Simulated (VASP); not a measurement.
A run of VASP 6.6.1 is set up as follows.

The input INCAR:

```
SYSTEM = SnO
  PREC = Accurate
  ENCUT = 600
  EDIFF = 1E-6
  ISMEAR = -1
  SIGMA = 0.02
  LREAL = .False.
  LASPH = .True.
  NELM = 120
  ALGO = Normal
  ISIF = 2
  LWAVE = .False.
  LCHARG = .False.
  GGA = PE
  NBANDS = 28
  GGA_COMPAT = .False.
```

Contents of KPOINTS:

```
Automatic mesh
0
Gamma
  6 6 4
  0 0 0
```

POSCAR

```
SnO
1.0
    3.8365860000      0.0000000000      0.0000000000
    0.0000000000      3.8365860000      0.0000000000
    0.0000000000      0.0000000000      4.7454171160
Sn O
2 2
Direct
    0.5000000000      0.0000000000      0.2369000000
    0.0000000000      0.5000000000      0.7631000000
    0.0000000000      0.0000000000      0.0000000000
    0.5000000000      0.5000000000      0.0000000000
```

Potentials or basis: VASP PAW PBE potentials, release 64 (Sn_d, O).

Launch:

```sh
$ cat potpaw_PBE.64/Sn_d/POTCAR potpaw_PBE.64/O/POTCAR > POTCAR
$ mpirun -np 1 vasp_std > vasp.out
```

(1) Predict the largest force.

(2) Estimate the pressure.

(3) What does it give for the band gap on the k mesh?

Results:

(1) 0.692 eV/Å.

(2) 4.5 GPa.

(3) 0.22 eV (least direct gap 1.93 eV).

Caveat: the cell stands under pressure; semilocal functionals underestimate gaps, and a narrow one can read as zero; spin-orbit coupling is left out, which moves the levels of the heavy elements.

Timing: the PBE single point behind this (4 atoms in its input) needed 66 s of wall time on one MPI rank of Intel Xeon 8481C. The host was shared, so the time is rough.
